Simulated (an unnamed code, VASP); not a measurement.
One calculation of Ti, two programs

```
Ti
1.0
     4.51509    0.00000    0.00000
    -2.25754    3.91018    0.00000
     0.00000    0.00000    2.79877
Ti
3
Direct
  0.00000 0.00000 0.00000
  0.33333 0.66667 0.50000
  0.66667 0.33333 0.50000
```

Alike in both runs: functional PBEsol; k mesh 12 × 12 × 16; occupations gaussian, width 0.1 eV; no spin polarisation.

The unnamed code relaxed the structure, and its values are those at the end. VASP's run is a single point on that final structure, the one shown.

|  | VASP | unnamed code |
| --- | --- | --- |
| version | VASP 6.6.1 | unnamed code |
| potentials or method | VASP PAW PBE potentials, release 64 (Ti_sv) | scalar-relativistic, plane waves, PAW |
| plane-wave cutoff (eV) | 550 | 420 |
| valence electrons in the cell | 36 | 36 |

```tsv
	VASP	unnamed code	unnamed code less VASP
gap on the k mesh at the Fermi level (eV)	none	none	-
pressure (GPa)	-0.3	0.0	+0.25
```

VASP's potentials were made for PBE, not for PBEsol. A gap of «none» marks a metal or a gap that the smearing closes. The functional is the same, so the differences come from potentials, cutoffs and numerics.
